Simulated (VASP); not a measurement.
# RbLaF2 (R-3m) in VASP: a series of runs

RbLaF2 is run at these levels: PBE; tasks: single point.

Program: VASP 6.6.1. These are calculated values, not measurements. Logs are shortened: lines on timing, memory, paths and dates and some standing lists are left out, and cuts for length are marked.

### Step 1. The cell of the first run

Symmetry: R-3m, No. 166, trigonal system. The conventional cell has a = 3.812 Å, b = 3.812 Å, c = 20.021 Å, α = 90.00°, β = 90.00°, γ = 120.00°. La (site symmetry -3m) has 6 F at 2.45 Å within 3.2 Å. Within 4.2 Å of Rb (site symmetry -3m) lie 6 F at 3.16 Å and 6 Rb at 3.81 Å and 6 La at 4.00 Å. F (site symmetry 3m) has 3 La at 2.45 Å and 3 F at 3.07 Å and 3 Rb at 3.16 Å within 3.2 Å.

### Step 2. Single point, PBE

The input, INCAR:

```
ALGO     = Normal         # electronic algorithm
EDIFF    = 1E-6           # SCF threshold, eV
ENCUT    = 600            # plane-wave cutoff, eV
GGA      = PE             # functional
GGA_COMPAT= F            
ISIF     = 2              # what is computed and relaxed
ISMEAR   = -1             # smearing method
LASPH    = T              # aspherical terms in the spheres
LCHARG   = F              # write CHGCAR
LMAXMIX  = 6              # l up to which the mixer works
LREAL    = F              # projectors in reciprocal space
LWAVE    = F              # write WAVECAR
NBANDS   = 25             # bands
NELM     = 200            # most SCF steps
PREC     = Accurate       # precision mode
SIGMA    = 0.1            # smearing width, eV
```

The input, KPOINTS:

```
k-points
0
Gamma
  6 6 6
```

The input, POSCAR:

```
RbLaF2
1.0
    3.8115850000      0.0000000000      0.0000000000
   -1.9057930000      3.3009310000      0.0000000000
    0.0000000000     -2.2006170000      6.6737610000
La Rb F
1 1 2
Direct
    0.5000000000      0.0000000000      0.5000000000
    0.0000000000      0.0000000000      0.0000000000
    0.2200000000      0.4400000000      0.6600000000
    0.7800000000      0.5600000000      0.3400000000
```

Potentials or basis: VASP PAW PBE potentials, release 64 (La, Rb_sv, F).

Started as:

```
$ cat potpaw_PBE.64/La/POTCAR potpaw_PBE.64/Rb_sv/POTCAR potpaw_PBE.64/F/POTCAR > POTCAR
$ mpirun -np 1 vasp_std > vasp.out
```

OUTCAR:

```text
EDIFF = 1E-6
   ENCUT = 600
   GGA = PE
   ISIF = 2
   ISMEAR = -1
   LASPH = T
   LREAL = F
   NELM = 200
   PREC = Accurate

 ion  position               nearest neighbor table
   1  0.500  0.000  0.500-   3 2.45   4 2.45   3 2.45   4 2.45   3 2.45   4 2.45   2 4.00   2 4.00
                             2 4.00   2 4.00   2 4.00   2 4.00
   2  0.000  0.000  0.000-   3 3.16   4 3.16   4 3.16   3 3.16   3 3.16   4 3.16   1 4.00   1 4.00
                             1 4.00   1 4.00   1 4.00   1 4.00
   3  0.220  0.440  0.660-   1 2.45   1 2.45   1 2.45   2 3.16   2 3.16   2 3.16
   4  0.780  0.560  0.340-   1 2.45   1 2.45   1 2.45   2 3.16   2 3.16   2 3.16

  LATTYP: Found a trigonal (rhomboedric) cell.
 ALAT       =     7.0272202002
 COS(alpha) =     0.8528993599

  Lattice vectors:

 A1 = (  -1.9057930000,   1.1003140000,   6.6737610000)
 A2 = (   0.0000000000,  -2.2006170000,   6.6737610000)
 A3 = (   1.9057920000,   1.1003140000,   6.6737610000)

Analysis of symmetry for initial positions (statically):
=====================================================================
 Subroutine PRICEL returns:
 Original cell was already a primitive cell.

 Routine SETGRP: Setting up the symmetry group for a
 trigonal (rhombohedral) supercell.

 Subroutine GETGRP returns: Found 12 space group operations
 (whereof 12 operations were pure point group operations)
 out of a pool of 12 trial point group operations.

The static configuration has the point symmetry D_3d.

Analysis of symmetry for dynamics (positions and initial velocities):
=====================================================================
 Subroutine PRICEL returns:
 Original cell was already a primitive cell.

 Routine SETGRP: Setting up the symmetry group for a
 trigonal (rhombohedral) supercell.

 Subroutine GETGRP returns: Found 12 space group operations
 (whereof 12 operations were pure point group operations)
 out of a pool of 12 trial point group operations.

The dynamic configuration has the point symmetry D_3d.

 Subroutine INISYM returns: Found 12 space group operations
 (whereof 12 operations are pure point group operations),
 and found     1 'primitive' translations

----------------------------------------------------------------------------------------

                                     Primitive cell

  volume of cell :      83.9678

  direct lattice vectors                    reciprocal lattice vectors
     3.811585000  0.000000000  0.000000000     0.262358048  0.151472458  0.049946779
    -1.905793000  3.300931000  0.000000000     0.000000000  0.302944836  0.099893532
     0.000000000 -2.200617000  6.673761000     0.000000000  0.000000000  0.149840547

  length of vectors
     3.811585000  3.811586602  7.027218587     0.307034740  0.318989485  0.149840547

  position of ions in fractional coordinates (direct lattice)
     0.500000000  0.000000000  0.500000000
     0.000000000  0.000000000  0.000000000
     0.220000000  0.440000000  0.660000000
     0.780000000  0.560000000  0.340000000

  ion indices of the primitive-cell ions
   primitive index   ion index
                 1           1
                 2           2
                 3           3
                 4           4

----------------------------------------------------------------------------------------

 KPOINTS: k-points

Automatic generation of k-mesh.
 Grid dimensions read from file:
 generate k-points for:    6    6    6

 Generating k-lattice:

  Cartesian coordinates                     Fractional coordinates (reciprocal lattice)
     0.043726341  0.025245410  0.008324463     0.166666667  0.000000000 -0.000000000
     0.000000000  0.050490806  0.016648922     0.000000000  0.166666667  0.000000000
     0.000000000  0.000000000  0.024973425     0.000000000  0.000000000  0.166666667

  Length of vectors
     0.051172457  0.053164914  0.024973425

  Shift w.r.t. Gamma in fractional coordinates (k-lattice)
     0.000000000  0.000000000  0.000000000

 Subroutine IBZKPT returns following result:
 ===========================================

 Found     32 irreducible k-points:

 Following reciprocal coordinates:
            Coordinates               Weight
  0.000000  0.000000  0.000000      1.000000
  0.166667  0.000000 -0.000000      6.000000
  0.333333  0.000000 -0.000000      6.000000
  0.500000  0.000000 -0.000000      3.000000
  0.000000  0.166667 -0.000000      6.000000
  0.166667  0.166667 -0.000000     12.000000
[... 16 lines left out ...]
  0.000000  0.333333  0.166667      6.000000
  0.166667  0.333333  0.166667     12.000000
 [... further k-points ...]
   k-points           NKPTS =     32   k-points in BZ     NKDIM =     32   number of bands    NBANDS=     25
   number of dos      NEDOS =    301   number of ions     NIONS =      4
   total plane-waves  NPLWV =  50400
   dimension x,y,z NGX =    30 NGY =   30 NGZ =   56
   dimension x,y,z NGXF=    60 NGYF=   60 NGZF=  112
   ions per type =               1   1   2
   NGX,Y,Z   is equivalent  to a cutoff of  13.08, 13.08, 13.25 a.u.
   NGXF,Y,Z  is equivalent  to a cutoff of  26.17, 26.17, 26.50 a.u.
 SYSTEM =  unknown system
   PREC   = accura    normal or accurate (medium, high low for compatibility)
   ISTART =      0    job   : 0-new  1-cont  2-samecut
   ICHARG =      2    charge: 1-file 2-atom 10-const
   ISPIN  =      1    spin polarized calculation?
   LNONCOLLINEAR =      F non collinear calculations
   LSORBIT =      F    spin-orbit coupling
   LASPH  =      T    aspherical Exc in radial PAW
   ENCUT  =  600.0 eV  44.10 Ry    6.64 a.u.   7.61  7.61 14.04*2*pi/ulx,y,z
   NELM   =    200;   NELMIN=  2; NELMDL= -5     # of ELM steps
   EDIFF  = 0.1E-05   stopping-criterion for ELM
   LREAL  =      F    real-space projection
   EDIFFG = 0.1E-04   stopping-criterion for IOM
   NSW    =      0    number of steps for IOM
   IBRION =     -1    ionic relax: 0-MD 1-quasi-New 2-CG
   NFREE  =      0    steps in history (QN), initial steepest desc. (CG)
   ISIF   =      2    stress and relaxation
   ISYM   =      2    0-nonsym 1-usesym 2-fastsym
   POTIM  = 0.5000    time-step for ionic-motion
   TEBEG  =    0.0;   TEEND  =   0.0 temperature during run
   PSTRESS=    0.0 pullay stress
   NELECT =      34.0000    total number of electrons
   NUPDOWN=      -1.0000    fix difference up-down
   EMIN   =  10.00;   EMAX   =-10.00  energy-range for DOS
   EFERMI =   0.00;   METHOD = LEGACY
   ISMEAR =    -1;   SIGMA  =   0.10  broadening in eV -4-tet -1-fermi 0-gaus
   EFERMI_NEDOS =   21; number of points for ismear=-14 and -15
   IALGO  =     38    algorithm
   IMIX   =      4    mixing-type and parameters
     AMIX     =   0.40;   BMIX     =  1.00
     AMIX_MAG =   1.60;   BMIX_MAG =  1.00
  volume/ion in A,a.u.               =      20.99       141.66
  Fermi-wavevector in a.u.,A,eV,Ry     =   1.211147  2.288736 19.958078  1.466877
  Thomas-Fermi vector in A             =   2.346672
   LORBIT       =      0    0 simple, 1 ext, 2 COOP (PROOUT), +10 PAW based schemes
   GGA     = PE    functional components
   LHFCALC =     F    Hartree Fock is set to
   AEXX    =    0.0000 exact exchange contribution
   IVDW    =     0    specifies the selected vdW correction
   LEPSILON=     F    determine dielectric tensor
   LRPA    =     F    only Hartree local field effects (RPA)
 non-spin polarized calculation
  energy-cutoff  :      600.00
  volume of cell :       83.97
 maximum number of plane-waves:      2825
   NGX = 15   NGY = 15   NGZ = 29

 number of electron      34.0000005 magnetization

 Free energy of the ion-electron system (eV)
  ---------------------------------------------------
  ext. energy  EPLUGINS =         0.00000000
  ---------------------------------------------------
  free energy    TOTEN  =       -18.32411975 eV

  energy without entropy =      -18.17025915  energy(sigma->0) =      -18.24718945

 E-fermi :   6.6859     XC(G=0):  -9.3685

 val. band max:        6.6549094724   @ k =   0.5000   0.1667   0.1667
 cond. band min:       6.6980840217   @ k =   0.5000   0.0000  -0.0000
 fundamental gap:      0.0431745493
 Fermi energy:         6.6859000299

 k-point     1 :       0.0000    0.0000    0.0000
  band No.  band energies     occupation
      1     -27.3692      2.00000
      2     -22.4169      2.00000
      3     -20.0237      2.00000
      4     -19.6860      2.00000
      5     -10.7411      2.00000
      6     -10.7411      2.00000
[... 17 lines left out ...]
     24       8.2264      0.00000
     25       8.2464      0.00000

 k-point     2 :       0.1667    0.0000   -0.0000
  band No.  band energies     occupation
      1     -27.3086      2.00000
      2     -22.3925      2.00000
      3     -20.0119      2.00000
      4     -19.8149      2.00000
      5     -10.8388      2.00000
      6     -10.8350      2.00000
[... 17 lines left out ...]
     24       8.1884      0.00000
     25       8.2323      0.00000

 k-point     3 :       0.3333    0.0000   -0.0000
  band No.  band energies     occupation
      1     -27.1818      2.00000
      2     -22.3425      2.00000
      3     -20.1280      2.00000
      4     -19.9362      2.00000
      5     -11.1113      2.00000
      6     -11.0127      2.00000
[... 17 lines left out ...]
     24       8.1313      0.00000
     25       8.2278      0.00000

 k-point     4 :       0.5000    0.0000   -0.0000
  band No.  band energies     occupation
      1     -27.1154      2.00000
      2     -22.3168      2.00000
      3     -20.2583      2.00000
      4     -19.9267      2.00000
      5     -11.2394      2.00000
      6     -11.0970      2.00000
[... 17 lines left out ...]
     24       8.1131      0.00000
     25       8.2278      0.00000

 k-point     5 :       0.0000    0.1667   -0.0000
  band No.  band energies     occupation
      1     -27.3086      2.00000
      2     -22.3928      2.00000
      3     -20.0098      2.00000
      4     -19.8168      2.00000
      5     -10.8383      2.00000
      6     -10.8352      2.00000
[... 17 lines left out ...]
     24       8.2074      0.00000
     25       8.2331      0.00000

 k-point     6 :       0.1667    0.1667   -0.0000
  band No.  band energies     occupation
      1     -27.2143      2.00000
      2     -22.3553      2.00000
      3     -20.0051      2.00000
      4     -19.9999      2.00000
      5     -11.0712      2.00000
      6     -10.8749      2.00000
[... 17 lines left out ...]
     24       8.1445      0.00000
     25       8.3519      0.00000
[... 393 lines left out ...]
 k-point    21 :       0.3333    0.1667    0.1667
  band No.  band energies     occupation
      1     -27.1158      2.00000
      2     -22.3165      2.00000
      3     -20.1914      2.00000
      4     -19.9969      2.00000
      5     -11.1842      2.00000
      6     -11.0455      2.00000
[... 17 lines left out ...]
     24       8.1518      0.00000
     25       8.2815      0.00000

 k-point    22 :       0.5000    0.1667    0.1667
  band No.  band energies     occupation
      1     -27.1158      2.00000
      2     -22.3165      2.00000
      3     -20.1901      2.00000
      4     -19.9979      2.00000
      5     -11.1924      2.00000
      6     -11.0446      2.00000
[... 17 lines left out ...]
     24       8.1439      0.00000
     25       8.2896      0.00000

 k-point    23 :       0.0000    0.3333    0.1667
  band No.  band energies     occupation
      1     -27.1817      2.00000
      2     -22.3428      2.00000
      3     -20.1289      2.00000
      4     -19.9354      2.00000
      5     -11.1123      2.00000
      6     -11.0136      2.00000
[... 17 lines left out ...]
     24       8.2202      0.00000
     25       8.3656      0.00000

 k-point    24 :       0.1667    0.3333    0.1667
  band No.  band energies     occupation
      1     -27.1158      2.00000
      2     -22.3164      2.00000
      3     -20.1918      2.00000
      4     -19.9967      2.00000
      5     -11.1878      2.00000
      6     -11.0458      2.00000
[... 17 lines left out ...]
     24       8.1627      0.00000
     25       8.2681      0.00000

 [... further k-points ...]

------------------------ aborting loop because EDIFF is reached ----------------------------------------

  FORCE on cell =-STRESS in cart. coord.  units (eV):
  Direction    XX          YY          ZZ          XY          YZ          ZX
  --------------------------------------------------------------------------------------
  -------------------------------------------------------------------------------------
  Total        5.6372578      5.6372631      3.2266585     -0.0000009      0.0000018     -0.0000002
  in kB      107.5637098    107.5638116     61.5674092     -0.0000163      0.0000338     -0.0000031
  external PRESSURE =      92.2316435 kB  Pullay stress =       0.0000000 kB

 VOLUME and BASIS-vectors are now :
 -----------------------------------------------------------------------------
  energy-cutoff  :      600.00
  volume of cell :       83.97
      direct lattice vectors                 reciprocal lattice vectors
     3.811585000  0.000000000  0.000000000     0.262358048  0.151472458  0.049946779
    -1.905793000  3.300931000  0.000000000     0.000000000  0.302944836  0.099893532
     0.000000000 -2.200617000  6.673761000     0.000000000  0.000000000  0.149840547

 POSITION                                       TOTAL-FORCE (eV/Angst)
 -----------------------------------------------------------------------------------
      1.90579     -1.10031      3.33688         0.000000      0.000000      0.000000
      0.00000      0.00000      0.00000        -0.000000      0.000000      0.000000
     -0.00000      0.00000      4.40468        -0.000000      0.000000      0.550663
      1.90579      1.10031      2.26908         0.000000     -0.000000     -0.550663
 -----------------------------------------------------------------------------------
    total drift:                               -0.000000      0.000000      0.000000

  FREE ENERGIE OF THE ION-ELECTRON SYSTEM (eV)
  ---------------------------------------------------
  free  energy   TOTEN  =       -18.3241197501 eV

  energy  without entropy=      -18.1702591468  energy(sigma->0) =      -18.24718945
```

Run time: 3.3 min. Hardware: 1 thread of Intel Xeon (Emerald Rapids), shared host; peak memory 0.28 GiB.

Results:

- Free energy: -18.3241 eV
- Pressure: 9.2 GPa
- Largest force: 0.551 eV/Å
- Band gap on the k mesh: zero (bands 17 and 18 overlap by 0.26 eV)

Forces in eV/Å, atoms in the order of the input:
```
La   0.000  0.000  0.000
Rb   0.000  0.000  0.000
F    0.000  0.000  0.551
F    0.000  0.000 -0.551
```

Levels at points of the mesh, in eV from the Fermi level:
```csv
k point,band 15,band 16,band 17,band 18,band 19,band 20
"(0.00, 0.00, 0.00)",-7.69,-7.69,-1.62,0.79,1.16,1.29
"(0.50, 0.00, 0.00)",-7.57,-7.54,0.01,0.48,0.82,0.93
"(0.00, 0.50, 0.00)",-7.50,-7.49,-0.56,-0.13,0.95,1.02
"(0.00, 0.00, 0.50)",-7.71,-7.71,-0.71,0.58,0.73,1.25
```

Caveat: the cell stands under pressure; spin-orbit coupling is left out, which moves the levels of the heavy elements.

### Step 3. Single point, PBE

The input, INCAR:

```
SYSTEM = RbLaF2
PREC = Accurate
ENCUT = 600
EDIFF = 1E-6
ISMEAR = 0
SIGMA = 0.005
LREAL = .FALSE.
LASPH = .TRUE.
NELM = 200
ALGO = Normal
ISIF = 2
LWAVE = .FALSE.
LCHARG = .FALSE.
GGA = PE
NBANDS = 25
GGA_COMPAT = .FALSE.
LMAXMIX = 6
```

The input, KPOINTS:

```
regular mesh
0
G
  6 6 6
  0 0 0
```

POSCAR is that of step 2.

Potentials or basis: VASP PAW PBE potentials, release 64 (La, Rb_sv, F).

Started as:

```
$ cat potpaw_PBE.64/La/POTCAR potpaw_PBE.64/Rb_sv/POTCAR potpaw_PBE.64/F/POTCAR > POTCAR
$ mpirun -np 1 vasp_std > vasp.out
```

It took 3.3 min on 1 thread of Intel Xeon (Emerald Rapids), shared host; peak memory 0.28 GiB.

Results (log left out):

- Free energy: -18.2431 eV
- Pressure: 9.1 GPa
- Largest force: 0.485 eV/Å
- Band gap on the k mesh: zero (bands 17 and 18 overlap by 0.24 eV)

Forces in eV/Å, atoms in the order of the input:
```
La   0.000  0.000  0.000
Rb   0.000  0.000  0.000
F    0.000  0.000  0.485
F    0.000  0.000 -0.485
```

Stress tensor (GPa, compression positive):
```
10.81  0.00  0.00
 0.00 10.81  0.00
 0.00  0.00  5.67
```

Levels at points of the mesh, in eV from the Fermi level:
| k point | band 15 | band 16 | band 17 | band 18 | band 19 | band 20 |
| --- | --- | --- | --- | --- | --- | --- |
| (0.00, 0.00, 0.00) | -7.66 | -7.66 | -1.59 | 0.74 | 1.18 | 1.23 |
| (0.50, 0.00, 0.00) | -7.55 | -7.51 | 0.02 | 0.49 | 0.78 | 0.94 |
| (0.00, 0.50, 0.00) | -7.48 | -7.46 | -0.54 | -0.12 | 0.90 | 0.96 |
| (0.00, 0.00, 0.50) | -7.69 | -7.69 | -0.67 | 0.60 | 0.69 | 1.19 |

Caveat: the stress differs along the axes, from 6 to 11 GPa; spin-orbit coupling is left out, which moves the levels of the heavy elements.

The gap in the log of VASP goes by the Fermi energy; the results here count the filled bands.